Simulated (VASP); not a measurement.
# Hf (P-1) in VASP: single point with PBE

Aim: the single point of Hf with PBE.

Program: VASP 6.6.1. These are calculated values, not measurements. Logs are shortened: lines on timing, memory, paths and dates and some standing lists are left out, and cuts for length are marked.

### 1 The cell of the first run

The typed cell holds 2 atoms: a = 3.241 Å, b = 3.314 Å, c = 5.218 Å, α = 89.77°, β = 89.62°, γ = 122.61°.

### 2 Single point, PBE (atoms moved at random and the cell strained at random)

File INCAR:

```
ALGO = Normal
EDIFF = 1E-6
ENCUT = 500
GGA = PE
GGA_COMPAT = F
ISIF = 2
ISMEAR = 0
LASPH = T
LCHARG = T
LELF = T
LREAL = F
LVHAR = T
LWAVE = F
NBANDS = 17
NELM = 120
PREC = Accurate
SIGMA = 0.1
```

File KPOINTS:

```
k-points
0
Gamma
  14 14 8
```

File POSCAR:

```
Hf
1.0
    3.2391826476     -0.0959009557      0.0111564778
   -1.7026439877      2.8428940921      0.0067966080
    0.0176517220      0.0226083660      5.2181828380
Hf
2
Direct
    0.3420663176      0.6765748377      0.2502590059
    0.6579336824      0.3234251623      0.7497409941
```

Potentials or basis: VASP PAW PBE potentials, release 64 (Hf_pv).

The run is started by

```console
cat potpaw_PBE.64/Hf_pv/POTCAR > POTCAR
mpirun -np 1 vasp_std > vasp.out
```

OUTCAR:

```text
EDIFF = 1E-6
   ENCUT = 500
   GGA = PE
   ISIF = 2
   ISMEAR = 0
   LASPH = T
   LREAL = F
   NELM = 120
   PREC = Accurate

 ion  position               nearest neighbor table
   1  0.342  0.677  0.250-   2 3.17   2 3.19   2 3.19   2 3.23   2 3.24   2 3.24
   2  0.658  0.323  0.750-   1 3.17   1 3.19   1 3.19   1 3.23   1 3.24   1 3.24

  LATTYP: Found a triclinic cell.
 ALAT       =     3.1475775857
 B/A-ratio  =     1.0295603841
 C/A-ratio  =     1.6578659390
 COS(alpha) =     0.0066956114
 COS(beta)  =     0.0111361559
 COS(gamma) =     0.4621412862

  Lattice vectors:

 A1 = (  -1.5365386599,  -2.7469931364,  -0.0179530858)
 A2 = (  -3.2391826476,   0.0959009557,  -0.0111564778)
 A3 = (  -0.0176517220,  -0.0226083660,  -5.2181828380)

Analysis of symmetry for initial positions (statically):
=====================================================================
 Subroutine PRICEL returns:
 Original cell was already a primitive cell.

 Routine SETGRP: Setting up the symmetry group for a
 triclinic supercell.

 Subroutine GETGRP returns: Found  2 space group operations
 (whereof  2 operations were pure point group operations)
 out of a pool of  2 trial point group operations.

The static configuration has the point symmetry S_2 .

Analysis of symmetry for dynamics (positions and initial velocities):
=====================================================================
 Subroutine PRICEL returns:
 Original cell was already a primitive cell.

 Routine SETGRP: Setting up the symmetry group for a
 triclinic supercell.

 Subroutine GETGRP returns: Found  2 space group operations
 (whereof  2 operations were pure point group operations)
 out of a pool of  2 trial point group operations.

The dynamic configuration has the point symmetry S_2 .

 Subroutine INISYM returns: Found  2 space group operations
 (whereof  2 operations are pure point group operations),
 and found     1 'primitive' translations

----------------------------------------------------------------------------------------

                                     Primitive cell

  volume of cell :      47.1989

  direct lattice vectors                    reciprocal lattice vectors
     3.239182648 -0.095900956  0.011156478     0.314299528  0.188242317 -0.001878773
    -1.702643988  2.842894092  0.006796608     0.010607898  0.358111217 -0.001587441
     0.017651722  0.022608366  5.218182838    -0.000685789 -0.000868897  0.191643678

  length of vectors
     3.240621188  3.313772708  5.218261670     0.366364427  0.358271812  0.191646874

  position of ions in fractional coordinates (direct lattice)
     0.342066318  0.676574838  0.250259006
     0.657933682  0.323425162  0.749740994

  ion indices of the primitive-cell ions
   primitive index   ion index
                 1           1
                 2           2

----------------------------------------------------------------------------------------

 KPOINTS: k-points

Automatic generation of k-mesh.
 Grid dimensions read from file:
 generate k-points for:   14   14    8

 Generating k-lattice:

  Cartesian coordinates                     Fractional coordinates (reciprocal lattice)
     0.022449966  0.013445880 -0.000134198     0.071428571  0.000000000 -0.000000000
     0.000757707  0.025579373 -0.000113389     0.000000000  0.071428571 -0.000000000
    -0.000085724 -0.000108612  0.023955460     0.000000000  0.000000000  0.125000000

  Length of vectors
     0.026168888  0.025590844  0.023955859

  Shift w.r.t. Gamma in fractional coordinates (k-lattice)
     0.000000000  0.000000000  0.000000000

 Subroutine IBZKPT returns following result:
 ===========================================

 Found    788 irreducible k-points:

 Following reciprocal coordinates:
            Coordinates               Weight
  0.000000  0.000000  0.000000      1.000000
  0.071429 -0.000000  0.000000      2.000000
  0.142857  0.000000 -0.000000      2.000000
  0.214286 -0.000000  0.000000      2.000000
  0.285714  0.000000  0.000000      2.000000
  0.357143  0.000000  0.000000      2.000000
[... 16 lines left out ...]
  0.000000  0.142857  0.000000      2.000000
  0.071429  0.142857  0.000000      2.000000
 [... further k-points ...]
   k-points           NKPTS =    788   k-points in BZ     NKDIM =    788   number of bands    NBANDS=     17
   number of dos      NEDOS =    301   number of ions     NIONS =      2
   total plane-waves  NPLWV =  23040
   dimension x,y,z NGX =    24 NGY =   24 NGZ =   40
   dimension x,y,z NGXF=    48 NGYF=   48 NGZF=   80
   ions per type =               2
   NGX,Y,Z   is equivalent  to a cutoff of  12.31, 12.04, 12.74 a.u.
   NGXF,Y,Z  is equivalent  to a cutoff of  24.62, 24.08, 25.49 a.u.
 SYSTEM =  unknown system
   PREC   = accura    normal or accurate (medium, high low for compatibility)
   ISTART =      0    job   : 0-new  1-cont  2-samecut
   ICHARG =      2    charge: 1-file 2-atom 10-const
   ISPIN  =      1    spin polarized calculation?
   LNONCOLLINEAR =      F non collinear calculations
   LSORBIT =      F    spin-orbit coupling
   LASPH  =      T    aspherical Exc in radial PAW
   ENCUT  =  500.0 eV  36.75 Ry    6.06 a.u.   5.91  6.04  9.51*2*pi/ulx,y,z
   NELM   =    120;   NELMIN=  2; NELMDL= -5     # of ELM steps
   EDIFF  = 0.1E-05   stopping-criterion for ELM
   LREAL  =      F    real-space projection
   EDIFFG = 0.1E-04   stopping-criterion for IOM
   NSW    =      0    number of steps for IOM
   IBRION =     -1    ionic relax: 0-MD 1-quasi-New 2-CG
   NFREE  =      0    steps in history (QN), initial steepest desc. (CG)
   ISIF   =      2    stress and relaxation
   ISYM   =      2    0-nonsym 1-usesym 2-fastsym
   POTIM  = 0.5000    time-step for ionic-motion
   TEBEG  =    0.0;   TEEND  =   0.0 temperature during run
   PSTRESS=    0.0 pullay stress
   NELECT =      20.0000    total number of electrons
   NUPDOWN=      -1.0000    fix difference up-down
   EMIN   =  10.00;   EMAX   =-10.00  energy-range for DOS
   EFERMI =   0.00;   METHOD = LEGACY
   ISMEAR =     0;   SIGMA  =   0.10  broadening in eV -4-tet -1-fermi 0-gaus
   EFERMI_NEDOS =   21; number of points for ismear=-14 and -15
   IALGO  =     38    algorithm
   IMIX   =      4    mixing-type and parameters
     AMIX     =   0.40;   BMIX     =  1.00
     AMIX_MAG =   1.60;   BMIX_MAG =  1.00
  volume/ion in A,a.u.               =      23.60       159.26
  Fermi-wavevector in a.u.,A,eV,Ry     =   1.229629  2.323663 20.571853  1.511989
  Thomas-Fermi vector in A             =   2.364509
   LORBIT       =      0    0 simple, 1 ext, 2 COOP (PROOUT), +10 PAW based schemes
   GGA     = PE    functional components
   LHFCALC =     F    Hartree Fock is set to
   AEXX    =    0.0000 exact exchange contribution
   IVDW    =     0    specifies the selected vdW correction
   LEPSILON=     F    determine dielectric tensor
   LRPA    =     F    only Hartree local field effects (RPA)
 non-spin polarized calculation
 Gauss-broadening in eV      SIGMA  =   0.10
  energy-cutoff  :      500.00
  volume of cell :       47.20
 maximum number of plane-waves:      1216
   NGX = 11   NGY = 13   NGZ = 19

 number of electron      19.9999998 magnetization

 Free energy of the ion-electron system (eV)
  ---------------------------------------------------
  ext. energy  EPLUGINS =         0.00000000
  ---------------------------------------------------
  free energy    TOTEN  =       -19.77667429 eV

  energy without entropy =      -19.76856246  energy(sigma->0) =      -19.77261838

 E-fermi :   4.5427     XC(G=0): -11.0418

 val. band max:        4.5385128921   @ k =  -0.0714  -0.1429   0.1250
 cond. band min:       4.5429311355   @ k =   0.0000   0.0714   0.1250
 fundamental gap:      0.0044182434
 Fermi energy:         4.5426941770

 k-point     1 :       0.0000    0.0000    0.0000
  band No.  band energies     occupation
      1     -26.5523      2.00000
      2     -25.9604      2.00000
      3     -25.8953      2.00000
      4     -25.8624      2.00000
      5     -25.8611      2.00000
      6     -25.8004      2.00000
[... 9 lines left out ...]
     16       7.4488      0.00000
     17       9.4252      0.00000

 k-point     2 :       0.0714   -0.0000    0.0000
  band No.  band energies     occupation
      1     -26.5408      2.00000
      2     -25.9698      2.00000
      3     -25.9241      2.00000
      4     -25.8698      2.00000
      5     -25.8651      2.00000
      6     -25.8260      2.00000
[... 9 lines left out ...]
     16       7.2431      0.00000
     17       9.6271      0.00000

 k-point     3 :       0.1429    0.0000   -0.0000
  band No.  band energies     occupation
      1     -26.5075      2.00000
      2     -26.0077      2.00000
      3     -25.9906      2.00000
      4     -25.9215      2.00000
      5     -25.8775      2.00000
      6     -25.8674      2.00000
[... 9 lines left out ...]
     16       6.8430      0.00000
     17       9.9163      0.00000

 k-point     4 :       0.2143   -0.0000    0.0000
  band No.  band energies     occupation
      1     -26.4562      2.00000
      2     -26.1188      2.00000
      3     -26.0305      2.00000
      4     -26.0264      2.00000
      5     -25.8987      2.00000
      6     -25.8927      2.00000
[... 9 lines left out ...]
     16       7.3894      0.00000
     17      10.1480      0.00000

 k-point     5 :       0.2857    0.0000    0.0000
  band No.  band energies     occupation
      1     -26.3928      2.00000
      2     -26.2444      2.00000
      3     -26.1461      2.00000
      4     -26.0666      2.00000
      5     -25.9279      2.00000
      6     -25.9184      2.00000
[... 9 lines left out ...]
     16       8.2698      0.00000
     17      10.3023      0.00000

 k-point     6 :       0.3571    0.0000    0.0000
  band No.  band energies     occupation
      1     -26.3576      2.00000
      2     -26.3252      2.00000
      3     -26.2488      2.00000
      4     -26.1002      2.00000
      5     -25.9641      2.00000
      6     -25.9415      2.00000
[... 9 lines left out ...]
     16       9.2621      0.00000
     17      10.3863      0.00000

 k-point     7 :       0.4286   -0.0000    0.0000
  band No.  band energies     occupation
      1     -26.4346      2.00000
      2     -26.3189      2.00000
      3     -26.2672      2.00000
      4     -26.1229      2.00000
      5     -26.0005      2.00000
      6     -25.9575      2.00000
[... 9 lines left out ...]
     16      10.2137      0.00000
     17      10.4230      0.00000

 k-point     8 :       0.5000    0.0000    0.0000
  band No.  band energies     occupation
      1     -26.4620      2.00000
      2     -26.3433      2.00000
      3     -26.2420      2.00000
      4     -26.1310      2.00000
      5     -26.0182      2.00000
      6     -25.9632      2.00000
[... 9 lines left out ...]
     16      10.6687      0.00000
     17      11.1950      0.00000
[... 203 lines left out ...]
      1     -26.4235      2.00000
      2     -26.1734      2.00000
      3     -26.1101      2.00000
      4     -26.0317      2.00000
      5     -25.9155      2.00000
      6     -25.9094      2.00000
[... 9 lines left out ...]
     16       8.0822      0.00000
     17      10.2361      0.00000

 k-point    20 :      -0.2143    0.0714   -0.0000
  band No.  band energies     occupation
      1     -26.4803      2.00000
      2     -26.0679      2.00000
      3     -26.0340      2.00000
      4     -25.9592      2.00000
      5     -25.8897      2.00000
      6     -25.8719      2.00000
[... 9 lines left out ...]
     16       7.3814      0.00000
     17      10.1242      0.00000

 k-point    21 :      -0.1429    0.0714    0.0000
  band No.  band energies     occupation
      1     -26.5214      2.00000
      2     -26.0120      2.00000
      3     -25.9484      2.00000
      4     -25.9112      2.00000
      5     -25.8733      2.00000
      6     -25.8278      2.00000
[... 9 lines left out ...]
     16       7.0698      0.00000
     17      10.0053      0.00000

 k-point    22 :      -0.0714    0.0714   -0.0000
  band No.  band energies     occupation
      1     -26.5424      2.00000
      2     -25.9813      2.00000
      3     -25.9036      2.00000
      4     -25.8854      2.00000
      5     -25.8655      2.00000
      6     -25.8034      2.00000
[... 9 lines left out ...]
     16       7.3052      0.00000
     17       9.7466      0.00000

 k-point    23 :       0.0000    0.1429    0.0000
  band No.  band energies     occupation
      1     -26.5075      2.00000
      2     -26.0288      2.00000
      3     -25.9583      2.00000
      4     -25.9246      2.00000
      5     -25.8803      2.00000
      6     -25.8535      2.00000
[... 9 lines left out ...]
     16       7.0575      0.00000
     17       9.8329      0.00000

 k-point    24 :       0.0714    0.1429    0.0000
  band No.  band energies     occupation
      1     -26.4733      2.00000
      2     -26.0910      2.00000
      3     -26.0241      2.00000
      4     -25.9633      2.00000
      5     -25.8936      2.00000
      6     -25.8776      2.00000
[... 9 lines left out ...]
     16       7.2428      0.00000
     17       9.9314      0.00000

 [... further k-points ...]
[... 5 lines left out ...]
  --------------------------------------------------------------------------------------
  -------------------------------------------------------------------------------------
  Total       -1.4284529     -0.9138106     -1.9886964      1.0265891     -0.1308662     -0.1053812
  in kB      -48.4891699    -31.0195171    -67.5067706     34.8478105     -4.4422843     -3.5771901
  external PRESSURE =     -49.0051525 kB  Pullay stress =       0.0000000 kB

 VOLUME and BASIS-vectors are now :
 -----------------------------------------------------------------------------
  energy-cutoff  :      500.00
  volume of cell :       47.20
      direct lattice vectors                 reciprocal lattice vectors
     3.239182648 -0.095900956  0.011156478     0.314299528  0.188242317 -0.001878773
    -1.702643988  2.842894092  0.006796608     0.010607898  0.358111217 -0.001587441
     0.017651722  0.022608366  5.218182838    -0.000685789 -0.000868897  0.191643678

 POSITION                                       TOTAL-FORCE (eV/Angst)
 -----------------------------------------------------------------------------------
     -0.03953      1.89628      1.31431         0.079181     -0.113560     -0.002807
      1.59372      0.87332      3.92182        -0.079181      0.113560      0.002807
 -----------------------------------------------------------------------------------
    total drift:                               -0.000000      0.000000      0.000000

  FREE ENERGIE OF THE ION-ELECTRON SYSTEM (eV)
  ---------------------------------------------------
  free  energy   TOTEN  =       -19.7766742924 eV

  energy  without entropy=      -19.7685624586  energy(sigma->0) =      -19.77261838
```

Wall time 8.9 min (1 thread of Oxide Virtual Turin-like, shared host); peak memory 0.53 GiB.

What came out:

```yaml
Free_energy: -19.7767 eV
Pressure: -4.9 GPa
Largest_force: 0.138 eV/Å
Band_gap_on_the_k_mesh: zero (bands 10 and 11 overlap by 1.20 eV)
```

Forces on the atoms (eV/Å):
```
Hf   0.079 -0.114 -0.003
Hf  -0.079  0.114  0.003
```

Stress tensor (GPa, compression positive):
```
-4.85  3.48 -0.36
 3.48 -3.10 -0.44
-0.36 -0.44 -6.75
```

Caveat: the cell differs from its parent crystal (atoms moved at random and the cell strained at random); the cell stands under tension; spin-orbit coupling is left out, which moves the levels of the heavy elements.
